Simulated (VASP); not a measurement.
A run of VASP 6.6.1 is set up as follows.

The input POSCAR:

```
Pt
1.0
    1.9504092773      1.9504092773      0.0000000000
   -1.9504092773      1.9504092773      0.0000000000
    0.0000000000      0.0000000000      3.9638620869
Pt
2
Direct
    0.0000000000      0.0000000000      0.0000000000
    0.5000000000      0.5000000000      0.5000000000
```

File INCAR.step1:

```
  PREC = Accurate
  ENCUT = 520
  ISMEAR = 0
  SIGMA = 0.1
  LREAL = F
  LASPH = T
  NELM = 100
  NBANDS = 17
  GGA = PE
  ALGO = Normal
  EDIFF = 1E-4
  LWAVE = T
  LCHARG = F
```

The input INCAR.step2:

```
  PREC = Accurate
  ENCUT = 520
  EDIFF = 1E-6
  ISMEAR = 0
  SIGMA = 0.1
  LREAL = F
  LASPH = T
  NELM = 100
  ALGO = Normal
  ISIF = 2
  LWAVE = F
  LCHARG = F
  METAGGA = R2SCAN
  LMIXTAU = T
  NBANDS = 17
  ISTART = 1
```

KPOINTS

```
Automatic mesh
0
Gamma
  18 18 14
```

Potentials or basis: VASP PAW PBE potentials, release 64 (Pt).

Run with:

```sh
$ cat potpaw_PBE.64/Pt/POTCAR > POTCAR
$ cp INCAR.step1 INCAR
$ mpirun -np 1 vasp_std > vasp.out
$ cp INCAR.step2 INCAR
$ mpirun -np 1 vasp_std > vasp.out
```

**Question.** What does it give for the pressure?

**Answer.** 4.7 GPa.

**Question.** What does it give for the band gap on the k mesh?

**Answer.** Zero (bands 10 and 11 overlap by 1.80 eV).

Stress tensor (GPa, compression positive):
```
5.25 0.00 0.00
0.00 5.25 0.00
0.00 0.00 3.74
```

Caveat: the cell differs from its parent crystal (biaxial strain in the a-b plane: -1.0 %); the cell stands under pressure; the PAW data sets were made with another functional, which shifts forces and pressure a little; spin-orbit coupling is left out, which moves the levels of the heavy elements.

Time and hardware: the r2SCAN single point behind this (2 atoms in its input) took 14 min of wall time on one MPI rank of Intel Xeon 8259CL. The host was shared with other jobs.
